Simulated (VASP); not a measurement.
# Cr (Im-3m) in VASP: single point with PBE

Aim: the single point of Cr with PBE.

Everything below comes from runs of VASP 6.6.1. Logs are shortened: lines on timing, memory, paths and dates and some standing lists are left out, and cuts for length are marked.

## Step 1: The cell of the first run

The structure is cubic, space group Im-3m (No. 229). Conventional cell: a = 2.969 Å, b = 2.969 Å, c = 2.969 Å, α = 90.00°, β = 90.00°, γ = 90.00°. Within 3.4 Å of Cr (site symmetry m-3m) lie 14 Cr at 2.57 to 2.97 Å.

## Step 2: Single point, PBE

INCAR reads:

```
SYSTEM = Cr
PREC     = Accurate       ! precision mode
ENCUT    = 520            ! plane-wave cutoff, eV
EDIFF    = 1E-6           ! SCF threshold, eV
ISMEAR   = -1             ! smearing method
SIGMA    = 0.05           ! smearing width, eV
LREAL    = .FALSE.        ! projectors in reciprocal space
LASPH    = .TRUE.         ! aspherical terms in the spheres
NELM     = 80             ! most SCF steps
ALGO     = Normal         ! electronic algorithm
ISIF     = 2              ! what is computed and relaxed
LWAVE    = .FALSE.        ! write WAVECAR
LCHARG   = .TRUE.         ! write CHGCAR
GGA      = PE             ! functional
LELF     = .TRUE.         ! ELF
LVHAR    = .TRUE.       
NBANDS   = 32             ! bands
```

KPOINTS reads:

```
regular mesh
0
G
  10 10 5
  0 0 0
```

POSCAR reads:

```
Cr
1.0
    2.9688993551      0.0000000000      0.0000000000
    0.0000000000      2.9688993551      0.0000000000
    0.0000000000      0.0000000000      5.9377987102
Cr
4
Direct
    0.0000000000      0.0000000000      0.0000000000
    0.0000000000      0.0000000000      0.5000000000
    0.5000000000      0.5000000000      0.2500000000
    0.5000000000      0.5000000000      0.7500000000
```

Potentials or basis: VASP PAW PBE potentials, release 64 (Cr_pv).

The run is started by

```bash
cat potpaw_PBE.64/Cr_pv/POTCAR > POTCAR
mpirun -np 1 vasp_std > vasp.out
```

OUTCAR:

```text
SYSTEM = Cr
   PREC = Accurate
   ENCUT = 520
   EDIFF = 1E-6
   ISMEAR = -1
   LREAL = .FALSE.
   LASPH = .TRUE.
   NELM = 80
   ISIF = 2
   GGA = PE

 ion  position               nearest neighbor table
   1  0.000  0.000  0.000-   3 2.57   4 2.57   3 2.57   4 2.57   3 2.57   4 2.57   3 2.57   4 2.57
                             2 2.97   2 2.97
   2  0.000  0.000  0.500-   3 2.57   4 2.57   3 2.57   4 2.57   3 2.57   4 2.57   3 2.57   4 2.57
                             1 2.97   1 2.97
   3  0.500  0.500  0.250-   1 2.57   2 2.57   1 2.57   2 2.57   1 2.57   2 2.57   1 2.57   2 2.57
                             4 2.97   4 2.97
   4  0.500  0.500  0.750-   1 2.57   2 2.57   1 2.57   2 2.57   1 2.57   2 2.57   1 2.57   2 2.57
                             3 2.97   3 2.97

  LATTYP: Found a simple tetragonal cell.
 ALAT       =     2.9688993551
 C/A-ratio  =     2.0000000000

  Lattice vectors:

 A1 = (   2.9688993551,   0.0000000000,   0.0000000000)
 A2 = (   0.0000000000,   2.9688993551,   0.0000000000)
 A3 = (   0.0000000000,   0.0000000000,   5.9377987102)

Analysis of symmetry for initial positions (statically):
=====================================================================
 Subroutine PRICEL returns following result:

  LATTYP: Found a body centered cubic cell.
 ALAT       =     2.9688993551

  Lattice vectors:

 A1 = (   1.4844496776,   1.4844496776,  -1.4844496775)
 A2 = (  -1.4844496776,   1.4844496775,   1.4844496775)
 A3 = (   1.4844496776,  -1.4844496775,   1.4844496776)

   4 primitive cells build up your supercell.

 Routine SETGRP: Setting up the symmetry group for a
 simple tetragonal supercell.

 Subroutine GETGRP returns: Found 16 space group operations
 (whereof 16 operations were pure point group operations)
 out of a pool of 16 trial point group operations.

The static configuration has the point symmetry D_4h.

Analysis of symmetry for dynamics (positions and initial velocities):
=====================================================================
 Subroutine PRICEL returns following result:

  LATTYP: Found a body centered cubic cell.
 ALAT       =     2.9688993551

  Lattice vectors:

 A1 = (   1.4844496776,   1.4844496776,  -1.4844496775)
 A2 = (  -1.4844496776,   1.4844496775,   1.4844496775)
 A3 = (   1.4844496776,  -1.4844496775,   1.4844496776)

   4 primitive cells build up your supercell.

 Routine SETGRP: Setting up the symmetry group for a
 simple tetragonal supercell.

 Subroutine GETGRP returns: Found 16 space group operations
 (whereof 16 operations were pure point group operations)
 out of a pool of 16 trial point group operations.

The dynamic configuration has the point symmetry D_4h.

 Subroutine INISYM returns: Found 16 space group operations
 (whereof 16 operations are pure point group operations),
 and found     4 'primitive' translations

----------------------------------------------------------------------------------------

                                     Primitive cell

  volume of cell :      13.0845

  direct lattice vectors                    reciprocal lattice vectors
     1.484449678  1.484449678 -1.484449678     0.336825160  0.336825160  0.000000000
    -1.484449678  1.484449678  1.484449678    -0.000000000  0.336825160  0.336825160
     1.484449678 -1.484449678  1.484449678     0.336825160  0.000000000  0.336825160

  length of vectors
     2.571142263  2.571142263  2.571142263     0.476342709  0.476342709  0.476342709

  position of ions in fractional coordinates (direct lattice)
     0.000000000  0.000000000  0.000000000

  ion indices of the primitive-cell ions
   primitive index   ion index
                 1           1

----------------------------------------------------------------------------------------

 KPOINTS: regular mesh

Automatic generation of k-mesh.
 Grid dimensions read from file:
 generate k-points for:   10   10    5

 Generating k-lattice:

  Cartesian coordinates                     Fractional coordinates (reciprocal lattice)
     0.033682516  0.000000000  0.000000000     0.100000000  0.000000000  0.000000000
     0.000000000  0.033682516  0.000000000     0.000000000  0.100000000  0.000000000
     0.000000000  0.000000000  0.033682516     0.000000000  0.000000000  0.200000000

  Length of vectors
     0.033682516  0.033682516  0.033682516

  Shift w.r.t. Gamma in fractional coordinates (k-lattice)
     0.000000000  0.000000000  0.000000000

 Subroutine IBZKPT returns following result:
 ===========================================

 Found     63 irreducible k-points:

 Following reciprocal coordinates:
            Coordinates               Weight
  0.000000  0.000000  0.000000      1.000000
  0.100000  0.000000  0.000000      4.000000
  0.200000  0.000000  0.000000      4.000000
  0.300000  0.000000  0.000000      4.000000
  0.400000  0.000000  0.000000      4.000000
  0.500000  0.000000  0.000000      2.000000
[... 16 lines left out ...]
  0.100000  0.000000  0.200000      8.000000
  0.200000  0.000000  0.200000      8.000000
 [... further k-points ...]
   k-points           NKPTS =     63   k-points in BZ     NKDIM =     63   number of bands    NBANDS=     32
   number of dos      NEDOS =    301   number of ions     NIONS =      4
   total plane-waves  NPLWV =  27648
   dimension x,y,z NGX =    24 NGY =   24 NGZ =   48
   dimension x,y,z NGXF=    48 NGYF=   48 NGZF=   96
   ions per type =               4
   NGX,Y,Z   is equivalent  to a cutoff of  13.44, 13.44, 13.44 a.u.
   NGXF,Y,Z  is equivalent  to a cutoff of  26.88, 26.88, 26.88 a.u.
 SYSTEM =  Cr
   PREC   = accura    normal or accurate (medium, high low for compatibility)
   ISTART =      0    job   : 0-new  1-cont  2-samecut
   ICHARG =      2    charge: 1-file 2-atom 10-const
   ISPIN  =      1    spin polarized calculation?
   LNONCOLLINEAR =      F non collinear calculations
   LSORBIT =      F    spin-orbit coupling
   LASPH  =      T    aspherical Exc in radial PAW
   ENCUT  =  520.0 eV  38.22 Ry    6.18 a.u.   5.52  5.52 11.04*2*pi/ulx,y,z
   NELM   =     80;   NELMIN=  2; NELMDL= -5     # of ELM steps
   EDIFF  = 0.1E-05   stopping-criterion for ELM
   LREAL  =      F    real-space projection
   EDIFFG = 0.1E-04   stopping-criterion for IOM
   NSW    =      0    number of steps for IOM
   IBRION =     -1    ionic relax: 0-MD 1-quasi-New 2-CG
   NFREE  =      0    steps in history (QN), initial steepest desc. (CG)
   ISIF   =      2    stress and relaxation
   ISYM   =      2    0-nonsym 1-usesym 2-fastsym
   POTIM  = 0.5000    time-step for ionic-motion
   TEBEG  =    0.0;   TEEND  =   0.0 temperature during run
   PSTRESS=    0.0 pullay stress
   NELECT =      48.0000    total number of electrons
   NUPDOWN=      -1.0000    fix difference up-down
   EMIN   =  10.00;   EMAX   =-10.00  energy-range for DOS
   EFERMI =   0.00;   METHOD = LEGACY
   ISMEAR =    -1;   SIGMA  =   0.05  broadening in eV -4-tet -1-fermi 0-gaus
   EFERMI_NEDOS =   21; number of points for ismear=-14 and -15
   IALGO  =     38    algorithm
   IMIX   =      4    mixing-type and parameters
     AMIX     =   0.40;   BMIX     =  1.00
     AMIX_MAG =   1.60;   BMIX_MAG =  1.00
  volume/ion in A,a.u.               =      13.08        88.30
  Fermi-wavevector in a.u.,A,eV,Ry     =   1.590559  3.005721 34.421077  2.529878
  Thomas-Fermi vector in A             =   2.689235
   LORBIT       =      0    0 simple, 1 ext, 2 COOP (PROOUT), +10 PAW based schemes
   GGA     = PE    functional components
   LHFCALC =     F    Hartree Fock is set to
   AEXX    =    0.0000 exact exchange contribution
   IVDW    =     0    specifies the selected vdW correction
   LEPSILON=     F    determine dielectric tensor
   LRPA    =     F    only Hartree local field effects (RPA)
 non-spin polarized calculation
  energy-cutoff  :      520.00
  volume of cell :       52.34
 maximum number of plane-waves:      1447
 NGX is ok and might be reduce to    24
   NGX = 11   NGY = 11   NGZ = 23

 number of electron      48.0000032 magnetization

 Free energy of the ion-electron system (eV)
  ---------------------------------------------------
  ext. energy  EPLUGINS =         0.00000000
  ---------------------------------------------------
  free energy    TOTEN  =       -37.53422180 eV

  energy without entropy =      -37.50877198  energy(sigma->0) =      -37.52149689

 E-fermi :   9.2766     XC(G=0): -12.9665

 val. band max:        9.2740956147   @ k =   0.1000   0.1000   0.4000
 cond. band min:       9.2957229488   @ k =   0.1000   0.1000   0.2000
 fundamental gap:      0.0216273341
 Fermi energy:         9.2766268198

 k-point     1 :       0.0000    0.0000    0.0000
  band No.  band energies     occupation
      1     -34.0253      2.00000
      2     -34.0253      2.00000
      3     -34.0253      2.00000
      4     -33.9186      2.00000
      5     -33.9186      2.00000
      6     -33.8044      2.00000
[... 24 lines left out ...]
     31      11.3234      0.00000
     32      11.3669      0.00000

 k-point     2 :       0.1000    0.0000    0.0000
  band No.  band energies     occupation
      1     -34.0249      2.00000
      2     -34.0142      2.00000
      3     -34.0142      2.00000
      4     -33.9733      2.00000
      5     -33.9733      2.00000
      6     -33.8034      2.00000
[... 24 lines left out ...]
     31      11.0924      0.00000
     32      11.0926      0.00000

 k-point     3 :       0.2000    0.0000    0.0000
  band No.  band energies     occupation
      1     -34.0595      2.00000
      2     -34.0595      2.00000
      3     -34.0210      2.00000
      4     -33.9821      2.00000
      5     -33.9821      2.00000
      6     -33.8010      2.00000
[... 24 lines left out ...]
     31      10.7652      0.00000
     32      10.7652      0.00000

 k-point     4 :       0.3000    0.0000    0.0000
  band No.  band energies     occupation
      1     -34.1368      2.00000
      2     -34.1368      2.00000
      3     -34.0067      2.00000
      4     -33.9327      2.00000
      5     -33.9327      2.00000
      6     -33.7980      2.00000
[... 654 lines left out ...]
     31      10.8970      0.00000
     32      11.0924      0.00000

 k-point    23 :       0.1000    0.0000    0.2000
  band No.  band energies     occupation
      1     -34.0429      2.00000
      2     -34.0238      2.00000
      3     -34.0036      2.00000
      4     -33.9856      2.00000
      5     -33.9001      2.00000
      6     -33.8671      2.00000
[... 24 lines left out ...]
     31      10.7251      0.00000
     32      10.8655      0.00000

 k-point    24 :       0.2000    0.0000    0.2000
  band No.  band energies     occupation
      1     -34.0976      2.00000
      2     -34.0540      2.00000
      3     -33.9933      2.00000
      4     -33.9729      2.00000
      5     -33.9412      2.00000
      6     -33.8554      2.00000
[... 24 lines left out ...]
     31      10.3829      0.00000
     32      10.7711      0.00000

 [... further k-points ...]

------------------------ aborting loop because EDIFF is reached ----------------------------------------

  FORCE on cell =-STRESS in cart. coord.  units (eV):
  Direction    XX          YY          ZZ          XY          YZ          ZX
  --------------------------------------------------------------------------------------
  -------------------------------------------------------------------------------------
  Total       -8.1387965     -8.1387965     -8.1389773      0.0000000      0.0000000      0.0000000
  in kB     -249.1462480   -249.1462480   -249.1517812      0.0000000      0.0000000      0.0000000
  external PRESSURE =    -249.1480924 kB  Pullay stress =       0.0000000 kB

 VOLUME and BASIS-vectors are now :
 -----------------------------------------------------------------------------
  energy-cutoff  :      520.00
  volume of cell :       52.34
      direct lattice vectors                 reciprocal lattice vectors
     2.968899355  0.000000000  0.000000000     0.336825160  0.000000000  0.000000000
     0.000000000  2.968899355  0.000000000     0.000000000  0.336825160  0.000000000
     0.000000000  0.000000000  5.937798710     0.000000000  0.000000000  0.168412580

 POSITION                                       TOTAL-FORCE (eV/Angst)
 -----------------------------------------------------------------------------------
      0.00000      0.00000      0.00000        -0.000000     -0.000000      0.000000
      0.00000      0.00000      2.96890         0.000000      0.000000      0.000000
      1.48445      1.48445      1.48445        -0.000000      0.000000     -0.000000
      1.48445      1.48445      4.45335        -0.000000     -0.000000      0.000000
 -----------------------------------------------------------------------------------
    total drift:                                0.000000     -0.000000     -0.000000

  FREE ENERGIE OF THE ION-ELECTRON SYSTEM (eV)
  ---------------------------------------------------
  free  energy   TOTEN  =       -37.5342218008 eV

  energy  without entropy=      -37.5087719780  energy(sigma->0) =      -37.52149689
```

It took 66 s on 1 thread of Intel Xeon Platinum 8488C (Sapphire Rapids), shared host; peak memory 0.21 GiB.

What came out:

```
Free energy            : -37.5342 eV
Pressure               : -24.9 GPa
Band gap on the k mesh : zero (band 24 reaches 10.15 eV, above the bottom of band 25 at 8.94 eV)
```

Caveat: the run has no spin polarisation.
